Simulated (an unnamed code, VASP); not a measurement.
# As: VASP beside the unnamed code

```
As
1.0
     2.96553   -1.88207    0.00000
     2.96553    1.88207    0.00000
    -2.15704    0.00000    4.11430
As
2
Direct
  0.06400 0.06400 0.15300
  0.93600 0.93600 0.84700
```

Alike in both runs: task relaxation of cell and atoms; functional PBE; k mesh 6 × 6 × 4; occupations gaussian, width 0.1 eV; no spin polarisation.

|  | VASP | unnamed code |
| --- | --- | --- |
| version | VASP 6.6.1 | unnamed code |
| potentials or method | VASP PAW PBE potentials, release 64 (As), cutoff 600 eV | scalar-relativistic, plane waves, PAW |
| valence electrons in the cell | 10 | 30 |

```tsv
	VASP	unnamed code	unnamed code less VASP
gap on the k mesh at the Fermi level, each at its own relaxed structure (eV)	0.68	1.11	+0.426
relaxed volume (Å³/atom)	30.48	32.51	+2.032
relaxed cell length with the largest relative difference (Å)	5.538	6.314	+0.7758
```

One of these differences is far larger than is usual between the two programs; its cause wasn't traced. VASP's potentials hold 10 valence electrons a cell and the unnamed code's 30, so a difference there can come from the potentials and not from the codes.

Noted on VASP's run: the volume moved by over 15 %.
